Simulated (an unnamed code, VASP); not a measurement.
**Two plane-wave programs on In**

File INCAR:

```
  PREC = Accurate
  ENCUT = 520
  EDIFF = 1E-6
  ISMEAR = 1
  SIGMA = 0.6
  LREAL = F
  LASPH = T
  NELM = 100
  ALGO = Normal
  ISIF = 2
  LWAVE = F
  LCHARG = T
  LELF = T
  LVHAR = T
  NBANDS = 12
```

Contents of KPOINTS:

```
Automatic mesh
0
Gamma
  12 12 14
```

The input POSCAR:

```
In
1.0
   -1.6019898026      1.6281983263      2.4755659685
    1.6281983263     -1.6019898026      2.4755659685
    1.5260503434      1.5260503434     -2.4583443292
In
1
Direct
    0.0000000000      0.0000000000      0.0000000000
```

Input for the unnamed code:

```yaml
crystal:
  lattice:
    - [-1.6019898026, 1.6281983263, 2.4755659685]
    - [1.6281983263, -1.6019898026, 2.4755659685]
    - [1.5260503434, 1.5260503434, -2.4583443292]
  atoms:
    - { symbol: In, position: [0.0, 0.0, 0.0] }
hamiltonian:
  xc: lda
  pseudopotentials:
    kind: paw
    paw:
      In: "pseudopotentials/In.paw"
basis:
  ecutwfc: 420
  fft_grid_basis: typed
kpoints:
  mp_grid: { grid: [12, 12, 14], shift: [0, 0, 0] }
magnetization:
  spin_polarized: false
scf:
  occupations: { method: methfessel_paxton, width: 0.6 }
  lower_state_search: "off"
output:
  stress: true
```

Alike in both runs: task single point; functional LDA; k mesh 12 × 12 × 14; occupations methfessel-paxton of order 1, width 0.6 eV; no spin polarisation.

|  | VASP | unnamed code |
| --- | --- | --- |
| version | VASP 6.6.1 | unnamed code |
| potentials or method | VASP PAW LDA potentials, release 64 (In_d), cutoff 520 eV | plane waves (420 eV) with PAW, scalar-relativistic |
| valence electrons in the cell | 13 | 13 |

|  | VASP | unnamed code | unnamed code less VASP |
| --- | --- | --- | --- |
| pressure (GPa) | 0.0 | 0.0 | -0.04 |
| traceless stress, the component that is largest in VASP (GPa) | 0.12 | 0.12 | +0.002 |

LDA's correlation is that of Perdew and Zunger in VASP and of Perdew and Wang (1992) in the unnamed code.

Time and hardware:

|  | unnamed code | VASP |
| --- | --- | --- |
| wall time | 4.3 s | not given |
| run on | 2 threads | 1 core |
| processor | Arm Neoverse V1 | AMD EPYC 7R13 |
| launch command | `dft run input.yaml --threads 2 --pin off --max-ram 5120MiB --backend cpu --events-out ev --progress --plain --runs-dir out` | `mpirun -np 1 vasp_std > vasp.out` |

Each time is that of a single run on a host shared with other jobs, which can slow it. A time includes anything else that the run computed. The unnamed code was a development build.
